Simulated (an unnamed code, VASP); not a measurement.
## MgSe in VASP and in the unnamed code

Contents of INCAR:

```
SYSTEM = MgSe
PREC = Accurate
ENCUT = 600
EDIFF = 1E-6
ISMEAR = 0
SIGMA = 0.01
LREAL = .FALSE.
LASPH = .TRUE.
NELM = 120
ALGO = Normal
ISIF = 2
LWAVE = .FALSE.
LCHARG = .FALSE.
GGA = PE
NBANDS = 11
GGA_COMPAT = .FALSE.
```

File KPOINTS:

```
regular mesh
0
G
  5 5 5
  0 0 0
```

The input POSCAR:

```
MgSe
1.0
    0.0000000000      2.9288024326      2.9288024326
    2.9288024326      0.0000000000      2.9288024326
    2.9288024326      2.9288024326      0.0000000000
Mg Se
1 1
Direct
    0.0000000000      0.0000000000      0.0000000000
    0.2500000000      0.2500000000      0.2500000000
```

Input for the unnamed code:

```yaml
crystal:
  lattice:
    - [0.0, 2.9288024325671254, 2.9288024325671254]
    - [2.9288024325671254, 0.0, 2.9288024325671254]
    - [2.9288024325671254, 2.9288024325671254, 0.0]
  atoms:
    - { symbol: Mg, position: [0.0, 0.0, 0.0] }
    - { symbol: Se, position: [0.25, 0.25, 0.25] }
basis:
  ecutwfc: 500.0
kpoints:
  mp_grid:
    grid: [5, 5, 5]
hamiltonian:
  pseudopotentials:
    kind: paw
scf:
  occupations:
    method: fixed
output:
  stress: true
```

Alike in both runs: task single point; functional PBE; k mesh 5 × 5 × 5; no spin polarisation.

|  | VASP | unnamed code |
| --- | --- | --- |
| version | VASP 6.6.1 | unnamed code |
| potentials or method | VASP PAW PBE potentials, release 64 (Mg, Se), cutoff 600 eV | plane waves, PAW |
| occupations | gaussian, width 0.01 eV | fixed |
| valence electrons in the cell | 8 | 26 |

|  | VASP | unnamed code | unnamed code less VASP |
| --- | --- | --- | --- |
| pressure (GPa) | 3.6 | 3.6 | +0.03 |

VASP's potentials hold 8 valence electrons a cell and the unnamed code's 26, so a difference there can come from the potentials and not from the codes.
